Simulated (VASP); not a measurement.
A run of VASP 6.6.1 is set up as follows.

POSCAR

```
GaSb
1.0
    0.0245282344      3.0598972394      3.0353690050
    3.0598972394      0.0245282344      3.0353690050
    3.0844254737      3.0844254737      0.0000000000
Ga Sb
1 1
Direct
    0.0000000000      0.0000000000      0.0000000000
    0.2500000000      0.2500000000      0.2500000000
```

File INCAR.step1:

```
SYSTEM = GaSb
  ALGO = Normal
  EDIFF = 1E-4
  ENCUT = 520
  GGA = PE
  ISMEAR = 0
  LASPH = .TRUE.
  LCHARG = .FALSE.
  LREAL = .FALSE.
  LWAVE = .TRUE.
  NELM = 100
  PREC = Accurate
  SIGMA = 0.02
```

The input INCAR.step2:

```
SYSTEM = GaSb
  ALGO = Normal
  EDIFF = 1E-6
  EDIFFG = -0.002
  ENCUT = 520
  IBRION = 2
  ISIF = 2
  ISMEAR = 0
  ISTART = 1
  LASPH = .TRUE.
  LCHARG = .FALSE.
  LMIXTAU = .TRUE.
  LREAL = .FALSE.
  LWAVE = .FALSE.
  METAGGA = R2SCAN
  NELM = 100
  NSW = 60
  PREC = Accurate
  SIGMA = 0.02
```

Contents of KPOINTS:

```
k-points
0
G
  8 8 8
  0 0 0
```

Potentials or basis: VASP PAW PBE potentials, release 64 (Ga_d, Sb).

Run with:

```bash
$ cat potpaw_PBE.64/Ga_d/POTCAR potpaw_PBE.64/Sb/POTCAR > POTCAR
$ cp INCAR.step1 INCAR
$ mpirun -np 1 vasp_std > vasp.out
$ cp INCAR.step2 INCAR
$ mpirun -np 1 vasp_std > vasp.out
```

(1) Estimate the energy gained by relaxing.

(2) Estimate the band gap on the k mesh.

Answers

(1) 0.4 meV/atom.

(2) 0.45 eV, direct.

Caveat: the cell differs from its parent crystal (strained cell); spin-orbit coupling is left out, which moves the levels of the heavy elements.

Cost: the r2SCAN relaxation behind this (2 atoms in its input) took 3.7 min on one MPI rank of Intel Xeon Platinum 8375C (Ice Lake). The host was shared, so the time is rough.
